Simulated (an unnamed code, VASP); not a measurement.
PbO in VASP and in the unnamed code

POSCAR

```
PbO
1.0
    3.9881544075      0.0000000000      0.0000000000
    0.0000000000      3.9881544075      0.0000000000
    0.0000000000      0.0000000000      5.0850250093
Pb O
2 2
Direct
    0.0000000000      0.5000000000      0.2329192990
    0.5000000000      0.0000000000      0.7670807010
    0.0000000000      0.0000000000      0.0000000000
    0.5000000000      0.5000000000      0.0000000000
```

Contents of INCAR.step1:

```
SYSTEM = PbO
PREC = Accurate
ENCUT = 520
EDIFF = 1E-5
ISMEAR = 0
SIGMA = 0.01
LREAL = .FALSE.
LASPH = .TRUE.
NELM = 60
ALGO = Normal
ISIF = 2
LWAVE = .TRUE.
LCHARG = .FALSE.
NBANDS = 28
GGA = PE
KPAR = 2
```

File INCAR.step2:

```
SYSTEM = PbO
PREC = Accurate
ENCUT = 520
EDIFF = 1E-6
ISMEAR = 0
SIGMA = 0.01
LREAL = .FALSE.
LASPH = .TRUE.
NELM = 60
ALGO = Normal
ISIF = 2
LWAVE = .FALSE.
LCHARG = .FALSE.
GGA = PE
LHFCALC = .TRUE.
HFSCREEN = 0.2079
PRECFOCK = Normal
NBANDS = 28
ISTART = 1
KPAR = 2
```

Contents of KPOINTS:

```
regular mesh
0
G
  4 4 4
  0 0 0
```

Input for the unnamed code:

```yaml
crystal:
  lattice:
    - [3.9881544075, 0.0, 0.0]
    - [0.0, 3.9881544075, 0.0]
    - [0.0, 0.0, 5.0850250093]
  atoms:
    - { symbol: Pb, position: [0.0, 0.5, 0.232919299] }
    - { symbol: Pb, position: [0.5, 0.0, 0.767080701] }
    - { symbol: O, position: [0.0, 0.0, 0.0] }
    - { symbol: O, position: [0.5, 0.5, 0.0] }
basis:
  ecutwfc: 420
kpoints:
  mp_grid: { grid: [4, 4, 4] }
hamiltonian:
  xc: hse06
  pseudopotentials: { kind: paw, paw: { folder: soft_1 } }
scf:
  occupations: { method: fixed }
output:
  forces: true
  stress: true
  eigenvalues: true
```

Alike in both runs: task single point; functional HSE06; k mesh 4 × 4 × 4; no spin polarisation.

|  | VASP | unnamed code |
| --- | --- | --- |
| version | VASP 6.6.1 | unnamed code |
| potentials or method | VASP PAW PBE potentials, release 64 (Pb_d, O) | scalar-relativistic, plane waves, PAW |
| plane-wave cutoff (eV) | 520 | 420 |
| occupations | gaussian, width 0.01 eV | fixed |
| valence electrons in the cell | 40 | 40 |

```tsv
	VASP	unnamed code	unnamed code less VASP
gap on the k mesh at the Fermi level (eV)	1.99	1.99	0.000
least direct gap on the mesh (eV)	3.16	3.18	+0.020
pressure (GPa)	0.1	0.1	-0.08
traceless stress, the component that is largest in VASP (GPa)	0.19	0.21	+0.015
rms of the force components (eV/Å)	0.092	0.117	+0.0255
```

Atom by atom the forces differ by 0.025 eV/Å (rms over components). The unnamed code's warnings: stress exchange threshold loose, stress scf threshold loose.

Spin-orbit coupling is off throughout.

Cost of the runs:

- unnamed code: 50 s of wall time on 4 threads of an Intel Xeon at 2.6 GHz (Ice Lake), started by `dft run input.yaml --threads 4 --pin off --max-ram 6144MiB --backend cpu --events-out ev --progress --plain --runs-dir out`.

Each run was timed once on a shared host, so it is rough. A time includes anything else that the run computed. The unnamed code was a development build.
